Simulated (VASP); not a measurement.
Here is a VASP 6.6.1 calculation.

The input INCAR:

```
ALGO = Normal
EDIFF = 1E-6
ENCUT = 500
GGA = PE
GGA_COMPAT = F
ISIF = 2
ISMEAR = 0
LASPH = T
LCHARG = F
LREAL = F
LWAVE = F
NBANDS = 50
NELM = 120
PREC = Accurate
SIGMA = 0.01
```

File KPOINTS:

```
k-points
0
Gamma
  6 6 2
```

File POSCAR:

```
TePb
1.0
    5.6394539715      0.0000000000      0.0000000000
   -2.8197269857      4.8839104028      0.0000000000
    0.0000000000      0.0000000000     13.5372233397
Pb Te
4 4
Direct
    0.0000000000      0.0000000000     -0.0256610509
    0.3333333333      0.6666666667      0.2295650227
    0.0000000000      0.0000000000      0.4743389491
    0.6666666667      0.3333333333      0.7295650227
    0.0000000000      0.0000000000      0.2099116064
    0.3333333333      0.6666666667      0.4611844218
    0.0000000000      0.0000000000      0.7099116064
    0.6666666667      0.3333333333      0.9611844218
```

Potentials or basis: VASP PAW PBE potentials, release 64 (Pb_d, Te).

Run with:

```bash
$ cat potpaw_PBE.64/Pb_d/POTCAR potpaw_PBE.64/Te/POTCAR > POTCAR
$ mpirun -np 1 vasp_std > vasp.out
```

(1) Predict the pressure.

(2) Estimate the largest force.

Answers

(1) -1.5 GPa.

(2) 0.193 eV/Å.

The PBE single point behind this (8 atoms in its input) took 7.2 min of wall time on one MPI rank of virtual AMD Turin. The host was shared with other jobs, which can slow a run.
